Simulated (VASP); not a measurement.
A run of VASP 6.6.1:

The input INCAR:

```
ALGO = Normal
EDIFF = 1E-7
EDIFFG = -0.005
ENCUT = 500
GGA_COMPAT = F
IBRION = 2
ISIF = 3
ISMEAR = 0
LASPH = T
LCHARG = F
LREAL = F
LWAVE = F
NELM = 120
NELMIN = 4
NSW = 70
PREC = Accurate
SIGMA = 0.01
```

KPOINTS

```
k-points
0
Gamma
  10 10 10
```

POSCAR

```
PbSe
1.0
    0.0000000000      3.1089437883      3.1089437883
    3.1089437883      0.0000000000      3.1089437883
    3.1089437883      3.1089437883      0.0000000000
Pb Se
1 1
Direct
    0.0000000000      0.0000000000      0.0000000000
    0.5000000000      0.5000000000      0.5000000000
```

Potentials or basis: VASP PAW LDA potentials, release 64 (Pb_d, Se).

Run with:

```sh
$ cat potpaw_LDA.64/Pb_d/POTCAR potpaw_LDA.64/Se/POTCAR > POTCAR
$ mpirun -np 1 vasp_std > vasp.out
```

Hardware: 1 thread of Intel(R) Xeon(R) Processor (Emerald Rapids), on a shared host.

Question: How long does it take, and how much memory?

Answer: It took 2.1 min on 1 thread of Intel(R) Xeon(R) Processor (Emerald Rapids), on a shared host, peak memory 0.19 GiB. Counts: scf iterations 85, k points 47, ion steps 16.
